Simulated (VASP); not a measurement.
Wanted: the native input for a VASP 6.6.1 run.

- Task: single point
- Functional: PBE
- Potentials or basis: VASP PAW PBE potentials, release 64 (Ti_sv)
- Cutoff: 500 eV
- k mesh: 6 × 6 × 4
- Occupations: fermi-dirac, width 0.1 eV
- Spin: no spin polarisation
- Hubbard terms: Ti d U = 2.0 eV
- Dipole correction: no
- Further INCAR settings: ALGO = Normal; EDIFF = 1e-06; NBANDS = 19

The structure of Ti lies in POSCAR:

```
Ti
1.0
    2.9451146017      0.0000000000      0.0000000000
   -1.4725573008      2.5505440621      0.0000000000
    0.0000000000      0.0000000000      4.6914939780
Ti
2
Direct
    0.5472591154      0.5790659921      0.0401164183
    0.8805924488      0.2457326587      0.5401164183
```

One way to write it, as run:

INCAR

```
SYSTEM = Ti
ALGO = Normal ; EDIFF = 1E-6
ENCUT = 500 ; GGA = PE
GGA_COMPAT = .False. ; ISIF = 2
ISMEAR = -1 ; LASPH = .True.
LCHARG = .True. ; LDAU = .True.
LDAUJ = 0 ; LDAUL = 2
LDAUPRINT = 1 ; LDAUTYPE = 2
LDAUU = 2 ; LELF = .True.
LMAXMIX = 4 ; LREAL = .False.
LVHAR = .True. ; LWAVE = .False.
NBANDS = 19 ; NELM = 200
PREC = Accurate ; SIGMA = 0.1
```

KPOINTS

```
k-points
0
Gamma
  6 6 4
  0 0 0
```

Potentials or basis: VASP PAW PBE potentials, release 64 (Ti_sv).

Run with:

```console
$ cat potpaw_PBE.64/Ti_sv/POTCAR > POTCAR
$ mpirun -np 1 vasp_std > vasp.out
```

It gave:

The pressure is 2.8 GPa. The band gap on the k mesh is zero (bands 12 and 13 overlap by 1.14 eV).

Caveat: the k points lie up to 0.41 Å⁻¹ apart, too coarse for converged energies and pressures of a metal; U without spin polarisation on a metal has little footing; the U is typed as a test and isn't derived for this compound.

Run time: 12 s on 1 thread of Intel Xeon 8259CL, with other jobs on the host, peak memory 0.15 GiB.
